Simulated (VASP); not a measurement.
Pt, 2 atoms in the cell. It takes space group P2_1/m (No. 11, monoclinic). Conventional cell: a = 2.663 Å, b = 4.707 Å, c = 2.726 Å, α = 90.00°, β = 117.69°, γ = 90.00°. Pt (site symmetry m) has 12 Pt at 2.66 to 2.85 Å within 3.5 Å.  This cell differs from its parent crystal: engineering shear strain xy -0.0533, normal strain along z +0.0000.

| Item | Value |
| --- | --- |
| Program | VASP 6.6.1 |
| Task | single point |
| Functional | PBEsol |
| Potentials or basis | VASP PAW PBE potentials, release 64 (Pt) |
| Cutoff | 520 eV |
| k mesh | 18 × 18 × 10 |
| Occupations | gaussian, width 0.15 eV |
| Spin | no spin polarisation |
| Dipole correction | no |
| Further INCAR settings | ALGO = Fast; EDIFF = 1e-06; NBANDS = 17 |

Potentials or basis: VASP PAW PBE potentials, release 64 (Pt).

The run is started by

```bash
$ cat potpaw_PBE.64/Pt/POTCAR > POTCAR
$ mpirun -np 1 vasp_std > vasp.out
```

Hardware: 1 thread of Intel(R) Xeon(R) 6975P-C (Granite Rapids) (shared host).

How long does it take, and how much memory?

Wall time 2.8 min on 1 thread of Intel(R) Xeon(R) 6975P-C (Granite Rapids) (shared host), peak memory 0.49 GiB. Counts: scf iterations 13, k points 984.
